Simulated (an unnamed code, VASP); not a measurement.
# Two plane-wave programs on ScSbSe3

```
Sc Sb Se
1.0
     4.07233    0.00000    0.00000
     0.00000    4.07233    0.00000
     0.00000    0.00000    7.92753
Sc Sb Se
1 1 3
Direct
  0.50000 0.50000 0.00000
  0.00000 0.00000 0.00000
  0.00000 0.00000 0.33883
  0.00000 0.00000 0.66117
  0.50000 0.50000 0.50000
```

Alike in both runs: functional PBE; k mesh 4 × 4 × 2; occupations gaussian, width 0.1 eV; no spin polarisation.

The unnamed code relaxed the structure, and its values are those at the end. VASP's run is a single point on that final structure, the one shown.

|  | VASP | unnamed code |
| --- | --- | --- |
| version | VASP 6.6.1 | unnamed code |
| potentials or method | VASP PAW PBE potentials, release 64 (Sc_sv, Sb, Se) | scalar-relativistic, plane waves, PAW |
| plane-wave cutoff (eV) | 520 | 420 |
| valence electrons in the cell | 34 | 74 |

```tsv
	VASP	unnamed code	unnamed code less VASP
gap on the k mesh at the Fermi level (eV)	none	none	-
pressure (GPa)	0.0	0.0	-0.06
```

A gap of «none» marks a metal or a gap that the smearing closes. VASP's potentials hold 34 valence electrons a cell and the unnamed code's 74, so a difference there can come from the potentials and not from the codes.

The k mesh is coarse, so the values compare programs but aren't converged. Neither program's run includes spin-orbit coupling.

How long it took:

- unnamed code: 52 s of wall time on 1 thread of an Arm Neoverse V1, started by `dft run input.yaml --threads 1 --pin off --max-ram 2560MiB --backend cpu --events-out ev --progress --plain --runs-dir out`.

Each time is that of a single run on a host shared with other jobs, which can slow it. The unnamed code's time covers its whole relaxation, of 8 steps. The unnamed code was a development build. These times show the scale of the cost.
